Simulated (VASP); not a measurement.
# Mg (I4/mmm) in VASP: further runs, part 2 of 2

VASP 6.6.1.

## (3) Single point, PBEsol (24.35 Å³/atom)

This run uses another cell than the first one, of 24.35 Å³/atom.

File INCAR:

```
PREC = Accurate
ENCUT = 520
EDIFF = 1E-6
ISMEAR = 0
SIGMA = 0.15
LREAL = False
LASPH = True
NELM = 100
ALGO = Normal
ISIF = 2
LWAVE = False
LCHARG = True
GGA = PS
LELF = True
LVHAR = True
NBANDS = 7
```

File KPOINTS:

```
Automatic mesh
0
Gamma
  20 20 20
```

File POSCAR:

```
Mg
1.0
   -1.9862346899      1.9862346899      1.5431057306
    1.9862346899     -1.9862346899      1.5431057306
    1.9862346899      1.9862346899     -1.5431057306
Mg
1
Direct
    0.0000000000      0.0000000000      0.0000000000
```

Potentials or basis: VASP PAW PBE potentials, release 64 (Mg).

Launch:

```
$ cat potpaw_PBE.64/Mg/POTCAR > POTCAR
$ mpirun -np 1 vasp_std > vasp.out
```

OUTCAR:

```text
PREC = Accurate
   ENCUT = 520
   EDIFF = 1E-6
   ISMEAR = 0
   LREAL = False
   LASPH = True
   NELM = 100
   ISIF = 2
   GGA = PS

 ion  position               nearest neighbor table
   1  0.000  0.000  0.000-

  LATTYP: Found a body centered tetragonal cell.
 ALAT       =     3.9724693798
 C/A-ratio  =     0.7769000000

  Lattice vectors:

 A1 = (  -1.9862346899,   1.9862346899,   1.5431057306)
 A2 = (   1.9862346899,  -1.9862346899,   1.5431057306)
 A3 = (   1.9862346899,   1.9862346899,  -1.5431057306)

Analysis of symmetry for initial positions (statically):
=====================================================================
 Subroutine PRICEL returns:
 Original cell was already a primitive cell.

 Routine SETGRP: Setting up the symmetry group for a
 body centered tetragonal supercell.

 Subroutine GETGRP returns: Found 16 space group operations
 (whereof 16 operations were pure point group operations)
 out of a pool of 16 trial point group operations.

The static configuration has the point symmetry D_4h.

Analysis of symmetry for dynamics (positions and initial velocities):
=====================================================================
 Subroutine PRICEL returns:
 Original cell was already a primitive cell.

 Routine SETGRP: Setting up the symmetry group for a
 body centered tetragonal supercell.

 Subroutine GETGRP returns: Found 16 space group operations
 (whereof 16 operations were pure point group operations)
 out of a pool of 16 trial point group operations.

The dynamic configuration has the point symmetry D_4h.

 Subroutine INISYM returns: Found 16 space group operations
 (whereof 16 operations are pure point group operations),
 and found     1 'primitive' translations

----------------------------------------------------------------------------------------

                                     Primitive cell

  volume of cell :      24.3510

  direct lattice vectors                    reciprocal lattice vectors
    -1.986234690  1.986234690  1.543105731     0.000000000  0.251732589  0.324021867
     1.986234690 -1.986234690  1.543105731     0.251732589  0.000000000  0.324021867
     1.986234690  1.986234690 -1.543105731     0.251732589  0.251732589  0.000000000

  length of vectors
     3.204907453  3.204907453  3.204907453     0.410316301  0.410316301  0.356003641

  position of ions in fractional coordinates (direct lattice)
     0.000000000  0.000000000  0.000000000

  ion indices of the primitive-cell ions
   primitive index   ion index
                 1           1

----------------------------------------------------------------------------------------

 KPOINTS: Automatic mesh

Automatic generation of k-mesh.
 Grid dimensions read from file:
 generate k-points for:   20   20   20

 Generating k-lattice:

  Cartesian coordinates                     Fractional coordinates (reciprocal lattice)
     0.000000000  0.012586629  0.016201093     0.050000000  0.000000000 -0.000000000
     0.012586629  0.000000000  0.016201093     0.000000000  0.050000000 -0.000000000
     0.012586629  0.012586629  0.000000000     0.000000000  0.000000000  0.050000000

  Length of vectors
     0.020515815  0.020515815  0.017800182

  Shift w.r.t. Gamma in fractional coordinates (k-lattice)
     0.000000000  0.000000000  0.000000000

 Subroutine IBZKPT returns following result:
 ===========================================

 Found    641 irreducible k-points:

 Following reciprocal coordinates:
            Coordinates               Weight
  0.000000  0.000000  0.000000      1.000000
  0.050000 -0.000000  0.000000      8.000000
  0.100000 -0.000000  0.000000      8.000000
  0.150000  0.000000  0.000000      8.000000
  0.200000 -0.000000  0.000000      8.000000
  0.250000 -0.000000  0.000000      8.000000
[... 16 lines left out ...]
 -0.400000  0.050000 -0.000000     16.000000
 -0.350000  0.050000  0.000000     16.000000
 [... further k-points ...]
   k-points           NKPTS =    641   k-points in BZ     NKDIM =    641   number of bands    NBANDS=      7
   number of dos      NEDOS =    301   number of ions     NIONS =      1
   total plane-waves  NPLWV =  13824
   dimension x,y,z NGX =    24 NGY =   24 NGZ =   24
   dimension x,y,z NGXF=    48 NGYF=   48 NGZF=   48
   ions per type =               1
   NGX,Y,Z   is equivalent  to a cutoff of  12.45, 12.45, 12.45 a.u.
   NGXF,Y,Z  is equivalent  to a cutoff of  24.90, 24.90, 24.90 a.u.
 SYSTEM =  unknown system
   PREC   = accura    normal or accurate (medium, high low for compatibility)
   ISTART =      0    job   : 0-new  1-cont  2-samecut
   ICHARG =      2    charge: 1-file 2-atom 10-const
   ISPIN  =      1    spin polarized calculation?
   LNONCOLLINEAR =      F non collinear calculations
   LSORBIT =      F    spin-orbit coupling
   LASPH  =      T    aspherical Exc in radial PAW
   ENCUT  =  520.0 eV  38.22 Ry    6.18 a.u.   5.96  5.96  5.96*2*pi/ulx,y,z
   NELM   =    100;   NELMIN=  2; NELMDL= -5     # of ELM steps
   EDIFF  = 0.1E-05   stopping-criterion for ELM
   LREAL  =      F    real-space projection
   EDIFFG = 0.1E-04   stopping-criterion for IOM
   NSW    =      0    number of steps for IOM
   IBRION =     -1    ionic relax: 0-MD 1-quasi-New 2-CG
   NFREE  =      0    steps in history (QN), initial steepest desc. (CG)
   ISIF   =      2    stress and relaxation
   ISYM   =      2    0-nonsym 1-usesym 2-fastsym
   POTIM  = 0.5000    time-step for ionic-motion
   TEBEG  =    0.0;   TEEND  =   0.0 temperature during run
   PSTRESS=    0.0 pullay stress
   NELECT =       2.0000    total number of electrons
   NUPDOWN=      -1.0000    fix difference up-down
   EMIN   =  10.00;   EMAX   =-10.00  energy-range for DOS
   EFERMI =   0.00;   METHOD = LEGACY
   ISMEAR =     0;   SIGMA  =   0.15  broadening in eV -4-tet -1-fermi 0-gaus
   EFERMI_NEDOS =   21; number of points for ismear=-14 and -15
   IALGO  =     38    algorithm
   IMIX   =      4    mixing-type and parameters
     AMIX     =   0.40;   BMIX     =  1.00
     AMIX_MAG =   1.60;   BMIX_MAG =  1.00
  volume/ion in A,a.u.               =      24.35       164.33
  Fermi-wavevector in a.u.,A,eV,Ry     =   0.711616  1.344760  6.889960  0.506398
  Thomas-Fermi vector in A             =   1.798775
   LORBIT       =      0    0 simple, 1 ext, 2 COOP (PROOUT), +10 PAW based schemes
   GGA     = PS    functional components
   LHFCALC =     F    Hartree Fock is set to
   AEXX    =    0.0000 exact exchange contribution
   IVDW    =     0    specifies the selected vdW correction
   LEPSILON=     F    determine dielectric tensor
   LRPA    =     F    only Hartree local field effects (RPA)
 non-spin polarized calculation
 Gauss-broadening in eV      SIGMA  =   0.15
  energy-cutoff  :      520.00
  volume of cell :       24.35
 maximum number of plane-waves:       686
   NGX = 11   NGY = 11   NGZ = 11

 number of electron       2.0000000 magnetization

 Free energy of the ion-electron system (eV)
  ---------------------------------------------------
  ext. energy  EPLUGINS =         0.00000000
  ---------------------------------------------------
  free energy    TOTEN  =        -1.65901268 eV

  energy without entropy =       -1.65460846  energy(sigma->0) =       -1.65681057

 E-fermi :   2.2589     XC(G=0):  -8.3446

 val. band max:        2.2516828084   @ k =   0.3500   0.2500   0.0000
 cond. band min:       2.2635449030   @ k =  -0.2000  -0.4500   0.2000
 fundamental gap:      0.0118620946
 Fermi energy:         2.2589322445

 k-point     1 :       0.0000    0.0000    0.0000
  band No.  band energies     occupation
      1      -4.3913      2.00000
      2      12.0336      0.00000
      3      13.8004      0.00000
      4      13.8004      0.00000
      5      14.2708      0.00000
      6      17.4248      0.00000
      7      17.4248      0.00000
[... 221 lines left out ...]
 k-point    24 :      -0.3500    0.0500    0.0000
  band No.  band energies     occupation
      1      -1.8065      2.00000
      2       6.8466      0.00000
      3       8.8123      0.00000
      4      11.1138      0.00000
      5      12.0759      0.00000
      6      14.6720      0.00000
      7      19.2935      0.00000

 [... further k-points ...]

------------------------ aborting loop because EDIFF is reached ----------------------------------------

  FORCE on cell =-STRESS in cart. coord.  units (eV):
  Direction    XX          YY          ZZ          XY          YZ          ZX
  --------------------------------------------------------------------------------------
  -------------------------------------------------------------------------------------
  Total       -0.4439027     -0.4439027      0.1740557      0.0000000      0.0000000      0.0000000
  in kB      -29.2066353    -29.2066353     11.4520193      0.0000000      0.0000000      0.0000000
  external PRESSURE =     -15.6537505 kB  Pullay stress =       0.0000000 kB

 VOLUME and BASIS-vectors are now :
 -----------------------------------------------------------------------------
  energy-cutoff  :      520.00
  volume of cell :       24.35
      direct lattice vectors                 reciprocal lattice vectors
    -1.986234690  1.986234690  1.543105731     0.000000000  0.251732589  0.324021867
     1.986234690 -1.986234690  1.543105731     0.251732589  0.000000000  0.324021867
     1.986234690  1.986234690 -1.543105731     0.251732589  0.251732589  0.000000000

 POSITION                                       TOTAL-FORCE (eV/Angst)
 -----------------------------------------------------------------------------------
      0.00000      0.00000      0.00000         0.000000      0.000000     -0.000000
 -----------------------------------------------------------------------------------
    total drift:                               -0.000000      0.000000      0.000000

  FREE ENERGIE OF THE ION-ELECTRON SYSTEM (eV)
  ---------------------------------------------------
  free  energy   TOTEN  =        -1.6590126784 eV

  energy  without entropy=       -1.6546084579  energy(sigma->0) =       -1.65681057
```

OSZICAR:

```text
N       E                     dE             d eps       ncg     rms          rms(c)
DAV:   1    -0.102124540929E+01   -0.10212E+01   -0.75752E+02  9562   0.192E+02
DAV:   2    -0.166582179445E+01   -0.64458E+00   -0.61708E+00 11970   0.108E+01
DAV:   3    -0.166840483858E+01   -0.25830E-02   -0.25822E-02 11641   0.773E-01
DAV:   4    -0.166840958003E+01   -0.47415E-05   -0.47415E-05 12649   0.245E-02
DAV:   5    -0.166840960099E+01   -0.20956E-07   -0.20869E-07 11732   0.117E-03    0.672E-01
DAV:   6    -0.166352043727E+01    0.48892E-02   -0.45450E-04 10388   0.109E-01    0.429E-01
DAV:   7    -0.165900814050E+01    0.45123E-02   -0.18121E-03 10108   0.202E-01    0.237E-02
DAV:   8    -0.165901259926E+01   -0.44588E-05   -0.13717E-05 12614   0.213E-02    0.477E-03
DAV:   9    -0.165901267835E+01   -0.79091E-07   -0.40821E-07 10339   0.256E-03
   1 F= -.16590127E+01 E0= -.16568106E+01  d E =-.440422E-02
```

It took 50 s on 1 thread of AMD EPYC 7R13 (Zen 3), shared host; peak memory 0.2 GiB.

Results:

```yaml
Free_energy: -1.6590 eV
Pressure: -1.6 GPa
Band_gap_on_the_k_mesh: zero (bands 1 and 2 overlap by 4.41 eV)
```

Stress tensor (GPa, compression positive):
```
-2.92  0.00  0.00
 0.00 -2.92  0.00
 0.00  0.00  1.15
```

Caveat: the PAW data sets were made with another functional, which shifts forces and pressure a little.
